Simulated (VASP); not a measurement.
BaTe:

```
Ba Te
1.0
     0.00000    3.53239    3.53239
     3.53239    0.00000    3.53239
     3.53239    3.53239    0.00000
Ba Te
1 1
Direct
  0.00000 0.00000 0.00000
  0.50000 0.50000 0.50000
```

Base run:

| Property | Result |
| --- | --- |
| Program | VASP 6.6.1 |
| Functional | PBEsol |
| Potentials or basis | VASP PAW PBE potentials, release 64 (Ba_sv, Te) |
| Cutoff | 520 eV |
| k mesh | 4 × 4 × 4 |
| Occupations | gaussian, width 0.01 eV |
| Spin | no spin polarisation |

Its results: band gap on the k mesh 1.48 eV (least direct gap 1.87 eV); pressure -1.1 GPa.

Question: The run is repeated on the same cell with these changes: functional from PBEsol to HSE06. What comes out?

Answer: Band gap on the k mesh 2.30 eV (least direct gap 2.73 eV); pressure 0.0 GPa.

Caveats: the PAW data sets were made with another functional, which shifts forces and pressure a little; spin-orbit coupling is left out, which moves the levels of the heavy elements.

A k mesh can miss the band edges.

Wall time of the runs with 2 atoms in the input: PBEsol single point, 24 s; HSE06 single point, 12 min. They ran on one MPI rank of Intel Xeon Platinum 8375C (Ice Lake). Launch command: `mpirun -np 1 vasp_std > vasp.out`. Each time covers all that its run computed. The hosts were shared with other jobs, which can slow a run.
